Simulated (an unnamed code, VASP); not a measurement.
# One calculation of CsSc2, two programs

INCAR

```
  PREC = Accurate
  ENCUT = 600
  EDIFF = 1E-7
  ISMEAR = 0
  SIGMA = 0.1
  LREAL = F
  LASPH = T
  NELM = 100
  ALGO = Fast
  ISIF = 3
  LWAVE = F
  LCHARG = F
  GGA = PE
  IBRION = 2
  NSW = 100
  EDIFFG = -0.01
```

File KPOINTS:

```
regular mesh
0
Gamma
  12 12 12
```

POSCAR

```
CsSc2
1.0
    0.0000000000      3.7307947587      3.7307947587
    3.7307947587      0.0000000000      3.7307947587
    3.7307947587      3.7307947587      0.0000000000
Cs Sc
1 2
Direct
    0.0000000000      0.0000000000      0.0000000000
    0.2500000000      0.2500000000      0.2500000000
    0.7500000000      0.7500000000      0.7500000000
```

Input for the unnamed code:

```yaml
crystal:
  lattice:
    - [0.0, 3.7307947587, 3.7307947587]
    - [3.7307947587, 0.0, 3.7307947587]
    - [3.7307947587, 3.7307947587, 0.0]
  atoms:
    - { symbol: Cs, position: [0.0, 0.0, 0.0] }
    - { symbol: Sc, position: [0.25, 0.25, 0.25] }
    - { symbol: Sc, position: [0.75, 0.75, 0.75] }
basis:
  ecutwfc: 420
kpoints:
  mp_grid: { grid: [12, 12, 12] }
hamiltonian:
  xc: pbe
scf:
  occupations: { method: gaussian, width: 0.1 }
output:
  forces: true
  stress: true
  eigenvalues: true
relax:
  adjacent_minimum: "off"
  f_tol: 0.01
  max_steps: 80
  cell: { stress_tol: 0.05 }
```

Change from the starting cell: species swapped into the SrCl2 type (Fm-3m, No. 225).

Alike in both runs: task relaxation of cell and atoms; functional PBE; k mesh 12 × 12 × 12; occupations gaussian, width 0.1 eV; no spin polarisation.

|  | VASP | unnamed code |
| --- | --- | --- |
| version | VASP 6.6.1 | unnamed code |
| potentials or method | VASP PAW PBE potentials, release 64 (Cs_sv, Sc_sv) | scalar-relativistic, plane waves, PAW |
| plane-wave cutoff (eV) | 600 | 420 |
| valence electrons in the cell | 31 | 31 |

VASP gave:

* gap on the k mesh at the Fermi level, each at its own relaxed structure (eV): none
* relaxed volume (Å³/atom): 34.91
* relaxed length of the cell vector where the two differ most in proportion (Å): 5.291

What did the unnamed code give for the same quantities?

gap on the k mesh at the Fermi level, each at its own relaxed structure (eV): none; relaxed volume (Å³/atom): 34.62; relaxed length of the cell vector where the two differ most in proportion (Å): 5.276.

A gap of «none» marks a metal or a gap that the smearing closes.

Spin-orbit coupling is off throughout.

Time and hardware:

|  | unnamed code | VASP |
| --- | --- | --- |
| wall time | 18 s | not given |
| run on | 1 thread | 1 core |
| processor | Arm Neoverse V2 | Intel Xeon Platinum 8488C (Sapphire Rapids) |
| launch command | `dft run input.yaml --threads 1 --pin off --max-ram 2048MiB --backend cpu --events-out ev --progress --plain --runs-dir out` | `mpirun -np 1 vasp_std > vasp.out` |

Each time is that of a single run on a shared host, so it is rough. The unnamed code's time covers its whole relaxation, of 2 steps. The unnamed code was a development build.
